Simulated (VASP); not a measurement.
The system is InAs.

```
CELL_PARAMETERS angstrom
0.00000 3.01800 3.01800
3.01800 0.00000 3.01800
3.01800 3.01800 0.00000
ATOMIC_POSITIONS crystal
In 0.00643 0.99527 0.99591
As 0.75925 0.74706 0.74719
```

This cell differs from its parent crystal: atoms moved at random.

Base run:

- Program: VASP 6.6.1
- Functional: PBE
- Potentials or basis: VASP PAW PBE potentials, release 64 (In_d, As)
- Cutoff: 520 eV
- k mesh: 8 × 8 × 8
- Occupations: fermi-dirac, width 0.05 eV
- Spin: no spin polarisation

Its results: pressure 4.4 GPa; largest force 0.172 eV/Å.

Q: The run is repeated on the same cell with these changes: functional from PBE to PBEsol; further incar settings from ALGO = Normal; EDIFF = 1e-07; NBANDS = 16 to ALGO = Normal; EDIFF = 1e-06; NBANDS = 16. What comes out?

A: Pressure 1.6 GPa; largest force 0.167 eV/Å.

Caveats: the PAW data sets were made with another functional, which shifts forces and pressure a little (some runs).

Wall-clock times with 2 atoms in the input: PBE single point, 3 min on one MPI rank of AMD EPYC 7R43 (Zen 3); PBEsol single point, 3 min on one MPI rank of Intel Xeon 8259CL. The times give a sense of scale, and aren't a controlled comparison. The hosts were shared, so the times are rough.
